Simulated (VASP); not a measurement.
# ZnO (P6_3mc) in VASP: further runs

Runs on ZnO. Level: PBEsol. Tasks: single point.

Everything below comes from runs of VASP 6.6.1. Logs are shortened: lines on timing, memory, paths and dates and some standing lists are left out, and cuts for length are marked.

### 1 The cell of the first run

The structure is hexagonal, space group P6_3mc (No. 186). Conventional cell: a = 3.322 Å, b = 3.322 Å, c = 4.933 Å, α = 90.00°, β = 90.00°, γ = 120.00°. Zn (site symmetry 3m) has 4 O at 1.72 to 2.06 Å within 2.3 Å. O (site symmetry 3m) has 4 Zn at 1.72 to 2.06 Å within 2.3 Å.

### 2 Single point, PBEsol

Input file INCAR:

```
SYSTEM = ZnO
PREC = Accurate ; ENCUT = 1340
EDIFF = 1E-6 ; ISMEAR = 0
SIGMA = 0.05 ; LREAL = .False.
LASPH = .True. ; NELM = 120
ALGO = Normal ; ISIF = 2
LWAVE = .False. ; LCHARG = .False.
GGA = PS ; NBANDS = 26
GGA_COMPAT = .False.
```

Input file KPOINTS:

```
regular mesh
0
Gamma
  9 9 6
  0 0 0
```

Input file POSCAR:

```
ZnO
1.0
    3.3219642457      0.0000000000      0.0000000000
   -1.6609821228      2.8769054272      0.0000000000
    0.0000000000      0.0000000000      4.9334491013
Zn O
2 2
Direct
    0.3333333333      0.6666666667      0.0015754469
    0.6666666667      0.3333333333      0.5015754469
    0.3333333333      0.6666666667      0.3503636909
    0.6666666667      0.3333333333      0.8503636909
```

Potentials or basis: VASP PAW PBE potentials, release 64 (Zn, O_h).

The run is started by

```console
cat potpaw_PBE.64/Zn/POTCAR potpaw_PBE.64/O_h/POTCAR > POTCAR
mpirun -np 1 vasp_std > vasp.out
```

OUTCAR:

```text
SYSTEM = ZnO
   PREC = Accurate
   ENCUT = 1340
   EDIFF = 1E-6
   ISMEAR = 0
   LREAL = .False.
   LASPH = .True.
   NELM = 120
   ISIF = 2
   GGA = PS

 ion  position               nearest neighbor table
   1  0.333  0.667  0.002-   3 1.72   4 2.06   4 2.06   4 2.06
   2  0.667  0.333  0.502-   4 1.72   3 2.06   3 2.06   3 2.06
   3  0.333  0.667  0.350-   1 1.72   2 2.06   2 2.06   2 2.06
   4  0.667  0.333  0.850-   2 1.72   1 2.06   1 2.06   1 2.06

  LATTYP: Found a hexagonal cell.
 ALAT       =     3.3219642457
 C/A-ratio  =     1.4851000000

  Lattice vectors:

 A1 = (   3.3219642457,   0.0000000000,   0.0000000000)
 A2 = (  -1.6609821228,   2.8769054272,   0.0000000000)
 A3 = (   0.0000000000,   0.0000000000,   4.9334491013)

Analysis of symmetry for initial positions (statically):
=====================================================================
 Subroutine PRICEL returns:
 Original cell was already a primitive cell.

 Routine SETGRP: Setting up the symmetry group for a
 hexagonal supercell.

 Subroutine GETGRP returns: Found 12 space group operations
 (whereof  6 operations were pure point group operations)
 out of a pool of 24 trial point group operations.

The static configuration has the point symmetry C_3v.
 The point group associated with its full space group is C_6v.

Analysis of symmetry for dynamics (positions and initial velocities):
=====================================================================
 Subroutine PRICEL returns:
 Original cell was already a primitive cell.

 Routine SETGRP: Setting up the symmetry group for a
 hexagonal supercell.

 Subroutine GETGRP returns: Found 12 space group operations
 (whereof  6 operations were pure point group operations)
 out of a pool of 24 trial point group operations.

The dynamic configuration has the point symmetry C_3v.
 The point group associated with its full space group is C_6v.

 Subroutine INISYM returns: Found 12 space group operations
 (whereof  6 operations are pure point group operations),
 and found     1 'primitive' translations

----------------------------------------------------------------------------------------

[... 91 lines left out ...]
   LNONCOLLINEAR =      F non collinear calculations
   LSORBIT =      F    spin-orbit coupling
   LASPH  =      T    aspherical Exc in radial PAW
   ENCUT  = 1340.0 eV  98.49 Ry    9.92 a.u.   9.92  9.92 14.73*2*pi/ulx,y,z
   NELM   =    120;   NELMIN=  2; NELMDL= -5     # of ELM steps
   EDIFF  = 0.1E-05   stopping-criterion for ELM
   LREAL  =      F    real-space projection
   EDIFFG = 0.1E-04   stopping-criterion for IOM
   NSW    =      0    number of steps for IOM
   IBRION =     -1    ionic relax: 0-MD 1-quasi-New 2-CG
   NFREE  =      0    steps in history (QN), initial steepest desc. (CG)
   ISIF   =      2    stress and relaxation
   ISYM   =      2    0-nonsym 1-usesym 2-fastsym
   POTIM  = 0.5000    time-step for ionic-motion
   TEBEG  =    0.0;   TEEND  =   0.0 temperature during run
   PSTRESS=    0.0 pullay stress
   NELECT =      36.0000    total number of electrons
   NUPDOWN=      -1.0000    fix difference up-down
   EMIN   =  10.00;   EMAX   =-10.00  energy-range for DOS
   EFERMI =   0.00;   METHOD = LEGACY
   ISMEAR =     0;   SIGMA  =   0.05  broadening in eV -4-tet -1-fermi 0-gaus
   EFERMI_NEDOS =   21; number of points for ismear=-14 and -15
   IALGO  =     38    algorithm
   IMIX   =      4    mixing-type and parameters
     AMIX     =   0.40;   BMIX     =  1.00
     AMIX_MAG =   1.60;   BMIX_MAG =  1.00
  volume/ion in A,a.u.               =      11.79        79.54
  Fermi-wavevector in a.u.,A,eV,Ry     =   1.496300  2.827597 30.462260  2.238913
  Thomas-Fermi vector in A             =   2.608334
   LORBIT       =      0    0 simple, 1 ext, 2 COOP (PROOUT), +10 PAW based schemes
   GGA     = PS    functional components
   LHFCALC =     F    Hartree Fock is set to
   AEXX    =    0.0000 exact exchange contribution
   IVDW    =     0    specifies the selected vdW correction
   LEPSILON=     F    determine dielectric tensor
   LRPA    =     F    only Hartree local field effects (RPA)
 non-spin polarized calculation
 Gauss-broadening in eV      SIGMA  =   0.05
  energy-cutoff  :     1340.00
  volume of cell :       47.15
 maximum number of plane-waves:      5272
 NGX is ok and might be reduce to    40

 number of electron      36.0000002 magnetization

 Free energy of the ion-electron system (eV)
  ---------------------------------------------------
  ext. energy  EPLUGINS =         0.00000000
  ---------------------------------------------------
  free energy    TOTEN  =       -18.57823061 eV

  energy without entropy =      -18.57823061  energy(sigma->0) =      -18.57823061

 E-fermi :   1.7707     XC(G=0): -11.2158

 val. band max:        1.5672580294   @ k =   0.0000   0.0000   0.0000
 cond. band min:       2.3182980841   @ k =   0.0000   0.0000   0.0000
 fundamental gap:      0.7510400547
 Fermi energy:         1.7706513535

 k-point     1 :       0.0000    0.0000    0.0000
  band No.  band energies     occupation
      1     -16.8384      2.00000
      2     -15.9511      2.00000
      3      -4.7667      2.00000
      4      -4.3926      2.00000
      5      -4.3072      2.00000
      6      -4.3072      2.00000
[... 685 lines left out ...]
     25      14.8469      0.00000
     26      15.9801      0.00000

 [... further k-points ...]

------------------------ aborting loop because EDIFF is reached ----------------------------------------

  FORCE on cell =-STRESS in cart. coord.  units (eV):
  Direction    XX          YY          ZZ          XY          YZ          ZX
  --------------------------------------------------------------------------------------
  -------------------------------------------------------------------------------------
  Total       -2.2553439     -2.2553439     13.8058745     -0.0000000      0.0000000      0.0000000
  in kB      -76.6394128    -76.6394128    469.1409174     -0.0000000      0.0000000      0.0000000
  external PRESSURE =     105.2873640 kB  Pullay stress =       0.0000000 kB

 VOLUME and BASIS-vectors are now :
 -----------------------------------------------------------------------------
  energy-cutoff  :     1340.00
  volume of cell :       47.15
      direct lattice vectors                 reciprocal lattice vectors
     3.321964246  0.000000000  0.000000000     0.301026720  0.173797858  0.000000000
    -1.660982123  2.876905427  0.000000000     0.000000000  0.347595715  0.000000000
     0.000000000  0.000000000  4.933449101     0.000000000  0.000000000  0.202697946

 POSITION                                       TOTAL-FORCE (eV/Angst)
 -----------------------------------------------------------------------------------
     -0.00000      1.91794      0.00777         0.000000     -0.000000     -3.893400
      1.66098      0.95897      2.47450        -0.000000      0.000000     -3.893400
     -0.00000      1.91794      1.72850        -0.000000      0.000000      3.893400
      1.66098      0.95897      4.19523        -0.000000      0.000000      3.893400
 -----------------------------------------------------------------------------------
    total drift:                               -0.000000      0.000000     -0.000304

  FREE ENERGIE OF THE ION-ELECTRON SYSTEM (eV)
  ---------------------------------------------------
  free  energy   TOTEN  =       -18.5782306125 eV

  energy  without entropy=      -18.5782306125  energy(sigma->0) =      -18.57823061
```

stdout:

```text
POSCAR found type information on POSCAR ZnO
 POSCAR found :  2 types and       4 ions
 scaLAPACK will be used
 -----------------------------------------------------------------------------
|                                                                             |
|                                                                             |
|     You enforced a specific xc type in the INCAR file but a different       |
|     I HOPE YOU KNOW WHAT YOU ARE DOING!                                     |
|                                                                             |
 -----------------------------------------------------------------------------

 LDA part: xc-table for (Slater+PW92), standard interpolation
 POSCAR, INCAR and KPOINTS ok, starting setup
 FFT: planning ... GRIDC
 FFT: planning ... GRID_SOFT
 FFT: planning ... GRID
 WAVECAR not read
 entering main loop
```

It took 3 min on 1 thread of Intel Xeon Platinum 8259CL at 2.50GHz (Skylake/Cascade Lake), shared host; peak memory 0.43 GiB.

Results:

```yaml
Free_energy: -18.5782 eV
Pressure: 10.5 GPa
Largest_force: 3.893 eV/Å
Band_gap_on_the_k_mesh: 0.75 eV
```

Forces on the atoms (eV/Å):
```
Zn   0.000  0.000 -3.893
Zn   0.000  0.000 -3.893
O    0.000  0.000  3.893
O    0.000  0.000  3.893
```

Levels at points of the mesh, in eV from the valence-band top:
```csv
k point,band 16,band 17,band 18,band 19,band 20,band 21
"(0.00, 0.00, 0.00)",-0.16,-0.16,0.00,0.75,4.94,8.99
"(0.00, 0.00, 0.50)",-0.81,-0.81,-0.81,3.36,3.36,10.95
```

Caveat: the stress differs along the axes, from -8 to 47 GPa; semilocal functionals underestimate gaps, and a narrow one can read as zero; the PAW data sets were made with another functional, which shifts forces and pressure a little.

### 3 Single point, PBEsol

Input file INCAR:

```
  ALGO = Normal
  EDIFF = 1E-6
  ENCUT = 1340
  GGA = PS
  GGA_COMPAT = False
  ISIF = 2
  ISMEAR = 0
  LASPH = True
  LCHARG = False
  LREAL = False
  LWAVE = False
  NBANDS = 26
  NELM = 120
  PREC = Accurate
  SIGMA = 0.05
```

Input file KPOINTS:

```
k-points
0
Gamma
  9 9 6
```

Input file POSCAR:

```
ZnO
1.0
    3.1754479730      0.0000000000      0.0000000000
   -1.5877239865      2.7500186130      0.0000000000
    0.0000000000      0.0000000000      5.3992141884
Zn O
2 2
Direct
    0.3333333333      0.6666666667      0.0015754469
    0.6666666667      0.3333333333      0.5015754469
    0.3333333333      0.6666666667      0.4257754335
    0.6666666667      0.3333333333      0.9257754335
```

Potentials or basis: VASP PAW PBE potentials, release 64 (Zn, O_h).

The run is started by

```console
cat potpaw_PBE.64/Zn/POTCAR potpaw_PBE.64/O_h/POTCAR > POTCAR
mpirun -np 1 vasp_std > vasp.out
```

It took 3.9 min on 1 thread of Intel Xeon Platinum 8259CL at 2.50GHz (Skylake/Cascade Lake), shared host; peak memory 0.43 GiB.

The run converged. Its results:

```
Free energy            : -19.0266 eV
Pressure               : 7.6 GPa
Largest force          : 0.792 eV/Å
Band gap on the k mesh : 0.72 eV
```

Forces in eV/Å, atoms in the order of the input:
```
Zn   0.000  0.000  0.792
Zn   0.000  0.000  0.792
O    0.000  0.000 -0.792
O    0.000  0.000 -0.792
```

Stress tensor (GPa, compression positive):
```
14.77  0.00  0.00
 0.00 14.77  0.00
 0.00  0.00 -6.87
```

Levels at points of the mesh, in eV from the valence-band top:
```csv
k point,band 16,band 17,band 18,band 19,band 20,band 21
"(0.00, 0.00, 0.00)",-0.41,0.00,0.00,0.72,4.93,7.38
"(0.00, 0.00, 0.50)",-0.20,-0.20,-0.20,3.14,3.14,9.26
```

Caveat: the stress differs along the axes, from -7 to 15 GPa; semilocal functionals underestimate gaps, and a narrow one can read as zero; the PAW data sets were made with another functional, which shifts forces and pressure a little. A k mesh can miss the band edges.
